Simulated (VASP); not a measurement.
# K2TiF5 (a cell with a defect) in VASP: density of states with PBE

Aim: the density of states of K2TiF5 (a cell with a defect) with PBE.

Everything below comes from runs of VASP 6.6.1. Logs are shortened: lines on timing, memory, paths and dates and some standing lists are left out, and cuts for length are marked.

## Step 1: The cell of the first run

The cell holds a defect, 8 atoms: a = 5.864 Å, b = 5.863 Å, c = 4.768 Å, α = 89.97°, β = 89.98°, γ = 59.98°.

## Step 2: Density of states, PBE

Contents of POSCAR:

```
K2TiF5
1.0
    2.9318390000      5.0790260000      0.0011030000
   -2.9304270000      5.0782100000      0.0015110000
   -0.0003310000      0.0012270000      4.7677870000
K Ti F
2 1 5
Direct
    0.3488030000      0.3413480000      0.7027610000
    0.6702850000      0.6538960000      0.3049050000
    0.9931800000      0.0144460000      0.0106650000
    0.1463150000      0.1609700000      0.2442300000
    0.6722740000      0.1903770000      0.2577470000
    0.1598020000      0.6937620000      0.2225720000
    0.8436800000      0.8466490000      0.7676760000
    0.8508150000      0.3065580000      0.7865440000
```

Contents of INCAR.step1:

```
SYSTEM = K2TiF5
ALGO = Normal ; EDIFF = 1E-6
ENCUT = 520 ; GGA = PE
ISIF = 2 ; ISMEAR = -1
LASPH = .True. ; LCHARG = .True.
LMAXMIX = 4 ; LREAL = .False.
LWAVE = .False. ; NBANDS = 42
NELM = 100 ; PREC = Accurate
SIGMA = 0.1
```

Contents of KPOINTS.step1:

```
k-points
0
Gamma
  4 4 4
  0 0 0
```

Contents of INCAR.step2:

```
SYSTEM = K2TiF5
ALGO = Normal ; EDIFF = 1E-6
ENCUT = 520 ; GGA = PE
ICHARG = 11 ; ISIF = 2
ISMEAR = -5 ; LASPH = .True.
LCHARG = .False. ; LMAXMIX = 4
LORBIT = 11 ; LREAL = .False.
LWAVE = .False. ; NEDOS = 1001
NELM = 100 ; PREC = Accurate
SIGMA = 0.1
```

Contents of KPOINTS.step2:

```
k-points
0
Gamma
  6 6 6
  0 0 0
```

Potentials or basis: VASP PAW PBE potentials, release 64 (K_sv, Ti_sv, F).

The run is started by

```sh
> cat potpaw_PBE.64/K_sv/POTCAR potpaw_PBE.64/Ti_sv/POTCAR potpaw_PBE.64/F/POTCAR > POTCAR
> cp INCAR.step1 INCAR
> cp KPOINTS.step1 KPOINTS
> mpirun -np 1 vasp_std > vasp.out
> cp INCAR.step2 INCAR
> cp KPOINTS.step2 KPOINTS
> mpirun -np 1 vasp_std > vasp.out
```

OUTCAR:

```text
SYSTEM = K2TiF5
   EDIFF = 1E-6
   ENCUT = 520
   GGA = PE
   ICHARG = 11
   ISIF = 2
   ISMEAR = -5
   LASPH = .True.
   LORBIT = 11
   LREAL = .False.
   NELM = 100
   PREC = Accurate

 ion  position               nearest neighbor table
   1  0.349  0.341  0.703-   5 2.68   2 3.74
   2  0.670  0.654  0.305-   5 2.72   4 2.86   1 3.74
   3  0.993  0.014  0.011-   8 1.83   4 1.89   6 1.92   7 1.99   5 2.01
   4  0.146  0.161  0.244-   3 1.89   2 2.86
   5  0.672  0.190  0.258-   3 2.01   1 2.68   2 2.72
   6  0.160  0.694  0.223-   3 1.92
   7  0.844  0.847  0.768-   3 1.99
   8  0.851  0.307  0.787-   3 1.83

  LATTYP: Found a triclinic cell.
 ALAT       =     7.5558049636
 B/A-ratio  =     1.3441108722
 C/A-ratio  =     0.6310098252
 COS(alpha) =     0.0001370427
 COS(beta)  =     0.6309019911
 COS(gamma) =     0.6719723501

  Lattice vectors:

 A1 = (   5.8619350000,   0.0020430000,   4.7673790000)
 A2 = (   8.7941050000,   5.0798420000,   0.0006950000)
 A3 = (  -0.0003310000,   0.0012270000,   4.7677870000)

Analysis of symmetry for initial positions (statically):
=====================================================================
 Subroutine PRICEL returns:
 Original cell was already a primitive cell.

 Routine SETGRP: Setting up the symmetry group for a
 triclinic supercell.

 Subroutine GETGRP returns: Found  1 space group operations
 (whereof  1 operations were pure point group operations)
 out of a pool of  2 trial point group operations.

The static configuration has the point symmetry C_1 .

Analysis of symmetry for dynamics (positions and initial velocities):
=====================================================================
 Subroutine PRICEL returns:
 Original cell was already a primitive cell.

 Routine SETGRP: Setting up the symmetry group for a
 triclinic supercell.

 Subroutine GETGRP returns: Found  1 space group operations
 (whereof  1 operations were pure point group operations)
 out of a pool of  2 trial point group operations.

The dynamic configuration has the point symmetry C_1 .

 Subroutine INISYM returns: Found  1 space group operations
 (whereof  1 operations are pure point group operations),
 and found     1 'primitive' translations

----------------------------------------------------------------------------------------

                                     Primitive cell

  volume of cell :     141.9475

  direct lattice vectors                    reciprocal lattice vectors
     2.931839000  5.079026000  0.001103000     0.170568800  0.098428272 -0.000013489
    -2.930427000  5.078210000  0.001511000    -0.170596212  0.098475705 -0.000037186
    -0.000331000  0.001227000  4.767787000     0.000014605 -0.000053980  0.209740928

  length of vectors
     5.864485165  5.863072700  4.767787169     0.196931055  0.196978510  0.209740936

  position of ions in fractional coordinates (direct lattice)
     0.348803000  0.341348000  0.702761000
     0.670285000  0.653896000  0.304905000
     0.993180000  0.014446000  0.010665000
     0.146315000  0.160970000  0.244230000
     0.672274000  0.190377000  0.257747000
     0.159802000  0.693762000  0.222572000
     0.843680000  0.846649000  0.767676000
     0.850815000  0.306558000  0.786544000

  ion indices of the primitive-cell ions
   primitive index   ion index
                 1           1
                 2           2
                 3           3
                 4           4
                 5           5
                 6           6
                 7           7
                 8           8

----------------------------------------------------------------------------------------

 KPOINTS: k-points

Automatic generation of k-mesh.
 Grid dimensions read from file:
 generate k-points for:    6    6    6

 Generating k-lattice:

  Cartesian coordinates                     Fractional coordinates (reciprocal lattice)
     0.028428133  0.016404712 -0.000002248     0.166666667  0.000000000  0.000000000
    -0.028432702  0.016412618 -0.000006198    -0.000000000  0.166666667  0.000000000
     0.000002434 -0.000008997  0.034956821    -0.000000000 -0.000000000  0.166666667

  Length of vectors
     0.032821843  0.032829752  0.034956823

  Shift w.r.t. Gamma in fractional coordinates (k-lattice)
     0.000000000  0.000000000  0.000000000

 TETIRR: Found    648 inequivalent tetrahedra from     1296

 Subroutine IBZKPT returns following result:
 ===========================================

 Found    112 irreducible k-points:

 Following reciprocal coordinates:
            Coordinates               Weight
  0.000000  0.000000  0.000000      1.000000
  0.166667 -0.000000 -0.000000      2.000000
  0.333333  0.000000 -0.000000      2.000000
  0.500000 -0.000000 -0.000000      1.000000
 -0.000000  0.166667 -0.000000      2.000000
  0.166667  0.166667 -0.000000      2.000000
[... 16 lines left out ...]
  0.333333  0.000000  0.166667      2.000000
  0.500000 -0.000000  0.166667      2.000000
 [... further k-points ...]
   k-points           NKPTS =    112   k-points in BZ     NKDIM =    112   number of bands    NBANDS=     39
   number of dos      NEDOS =   1001   number of ions     NIONS =      8
   total plane-waves  NPLWV =  82944
   dimension x,y,z NGX =    48 NGY =   48 NGZ =   36
   dimension x,y,z NGXF=    96 NGYF=   96 NGZF=   72
   ions per type =               2   1   5
   NGX,Y,Z   is equivalent  to a cutoff of  13.61, 13.61, 12.55 a.u.
   NGXF,Y,Z  is equivalent  to a cutoff of  27.21, 27.22, 25.11 a.u.
 SYSTEM =  K2TiF5
   PREC   = accura    normal or accurate (medium, high low for compatibility)
   ISTART =      0    job   : 0-new  1-cont  2-samecut
   ICHARG =     11    charge: 1-file 2-atom 10-const
   ISPIN  =      1    spin polarized calculation?
   LNONCOLLINEAR =      F non collinear calculations
   LSORBIT =      F    spin-orbit coupling
   LASPH  =      T    aspherical Exc in radial PAW
   ENCUT  =  520.0 eV  38.22 Ry    6.18 a.u.  10.90 10.90  8.86*2*pi/ulx,y,z
   NELM   =    100;   NELMIN=  2; NELMDL=  0     # of ELM steps
   EDIFF  = 0.1E-05   stopping-criterion for ELM
   LREAL  =      F    real-space projection
   EDIFFG = 0.1E-04   stopping-criterion for IOM
   NSW    =      0    number of steps for IOM
   IBRION =     -1    ionic relax: 0-MD 1-quasi-New 2-CG
   NFREE  =      0    steps in history (QN), initial steepest desc. (CG)
   ISIF   =      2    stress and relaxation
   ISYM   =      2    0-nonsym 1-usesym 2-fastsym
   POTIM  = 0.5000    time-step for ionic-motion
   TEBEG  =    0.0;   TEEND  =   0.0 temperature during run
   PSTRESS=    0.0 pullay stress
   NELECT =      65.0000    total number of electrons
   NUPDOWN=      -1.0000    fix difference up-down
   EMIN   =  10.00;   EMAX   =-10.00  energy-range for DOS
   EFERMI =   0.00;   METHOD = LEGACY
   ISMEAR =    -5;   SIGMA  =   0.10  broadening in eV -4-tet -1-fermi 0-gaus
   EFERMI_NEDOS =   21; number of points for ismear=-14 and -15
   IALGO  =     38    algorithm
   IMIX   =      4    mixing-type and parameters
     AMIX     =   0.40;   BMIX     =  1.00
     AMIX_MAG =   1.60;   BMIX_MAG =  1.00
  volume/ion in A,a.u.               =      17.74       119.74
  Fermi-wavevector in a.u.,A,eV,Ry     =   1.261837  2.384527 21.663647  1.592233
  Thomas-Fermi vector in A             =   2.395276
   LORBIT       =     11    0 simple, 1 ext, 2 COOP (PROOUT), +10 PAW based schemes
   GGA     = PE    functional components
   LHFCALC =     F    Hartree Fock is set to
   AEXX    =    0.0000 exact exchange contribution
   IVDW    =     0    specifies the selected vdW correction
   LEPSILON=     F    determine dielectric tensor
   LRPA    =     F    only Hartree local field effects (RPA)
 non-spin polarized calculation
 Fermi weights with tetrahedron method with Bloechl corrections
  energy-cutoff  :      520.00
  volume of cell :      141.95
 maximum number of plane-waves:      3860
 NGX is ok and might be reduce to    48

 number of electron      65.0000014 magnetization

 Free energy of the ion-electron system (eV)
  ---------------------------------------------------
  ext. energy  EPLUGINS =         0.00000000
  ---------------------------------------------------
  free energy    TOTEN  =       -42.26684374 eV

  energy without entropy =      -42.26684374  energy(sigma->0) =      -42.26684374

 E-fermi :   2.6638     XC(G=0):  -8.4430

 val. band max:        2.6632527149   @ k =   0.3333   0.3333   0.3333
 cond. band min:       2.6652270754   @ k =   0.5000   0.3333   0.3333
 fundamental gap:      0.0019743606
 Fermi energy:         2.6638173286

 k-point     1 :       0.0000    0.0000    0.0000
  band No.  band energies     occupation
      1     -56.6752      2.00000
      2     -33.2786      2.00000
      3     -33.0377      2.00000
      4     -32.7975      2.00000
      5     -28.7464      2.00000
      6     -28.7002      2.00000
[... 31 lines left out ...]
     38       5.6249      0.00000
     39       7.0560      0.00000

 k-point     2 :       0.1667   -0.0000   -0.0000
  band No.  band energies     occupation
      1     -56.6752      2.00000
      2     -33.2786      2.00000
      3     -33.0377      2.00000
      4     -32.7976      2.00000
      5     -28.7446      2.00000
      6     -28.7013      2.00000
[... 913 lines left out ...]
     38       5.6349      0.00000
     39       6.8401      0.00000

 k-point    24 :       0.5000   -0.0000    0.1667
  band No.  band energies     occupation
      1     -56.6752      2.00000
      2     -33.2788      2.00000
      3     -33.0379      2.00000
      4     -32.7977      2.00000
      5     -28.7379      2.00000
      6     -28.7050      2.00000
[... 31 lines left out ...]
     38       5.6254      0.00000
     39       6.5635      0.00000

 [... further k-points ...]
[... 5 lines left out ...]
  --------------------------------------------------------------------------------------
  -------------------------------------------------------------------------------------
  Total       -3.2232414     -4.1768857     -4.0176428     -2.1309177     -0.3404024      1.4062305
  in kB      -36.3810762    -47.1449636    -45.3475710    -24.0518996     -3.8421588     15.8722760
  external PRESSURE =     -42.9578703 kB  Pullay stress =       0.0000000 kB

 VOLUME and BASIS-vectors are now :
 -----------------------------------------------------------------------------
  energy-cutoff  :      520.00
  volume of cell :      141.95
      direct lattice vectors                 reciprocal lattice vectors
     2.931839000  5.079026000  0.001103000     0.170568800  0.098428272 -0.000013489
    -2.930427000  5.078210000  0.001511000    -0.170596212  0.098475705 -0.000037186
    -0.000331000  0.001227000  4.767787000     0.000014605 -0.000053980  0.209740928

 POSITION                                       TOTAL-FORCE (eV/Angst)
 -----------------------------------------------------------------------------------
      0.02211      3.50588      3.35152        -0.024695     -0.188119     -0.011605
      0.04887      6.72539      1.45545         0.020990      0.291610      0.042688
      2.86951      5.11776      0.05197        -0.257400     -2.304223      0.817143
     -0.04282      1.56088      1.16484         0.349832      0.719610      0.243239
      1.41303      4.38159      1.22991         0.325037      0.170657     -0.424448
     -1.56458      4.33498      1.06240         0.264369      0.183728     -0.248094
     -0.00776      8.58548      3.66233         0.131337      0.435050      0.406435
      1.59585      5.87904      3.75148        -0.809470      0.691686     -0.825358
 -----------------------------------------------------------------------------------
    total drift:                               -0.055186     -0.069129      0.016789

  FREE ENERGIE OF THE ION-ELECTRON SYSTEM (eV)
  ---------------------------------------------------
  free  energy   TOTEN  =       -42.2668437422 eV

  energy  without entropy=      -42.2668437422  energy(sigma->0) =      -42.26684374

 total charge

# of ion       s       p       d       tot
------------------------------------------
    1        1.955   5.579   0.020   7.554
    2        1.954   5.581   0.018   7.553
    3        2.194   6.222   1.699  10.116
    4        1.740   4.359   0.000   6.099
    5        1.739   4.343   0.000   6.081
    6        1.739   4.347   0.000   6.086
    7        1.737   4.337   0.000   6.074
    8        1.743   4.361   0.000   6.104
--------------------------------------------------
tot         14.801  39.129   1.737  55.666
```

Wall time 5.2 min (1 thread of Intel Xeon 6975P-C (Granite Rapids), shared host); peak memory 0.63 GiB.

What came out:

```yaml
Valence_electrons_inside_the_program's_atomic_spheres: K 7.55; Ti 10.12; F 6.10, 6.08, 6.09, 6.07
```

Caveat: an odd number of electrons without spin polarisation forces a metal; a magnetic or distorted state may lie lower; semilocal functionals often make such compounds metallic where correlation or magnetic order opens a gap, which also shifts bond lengths; tetrahedron occupations give inexact forces and stress in metals.
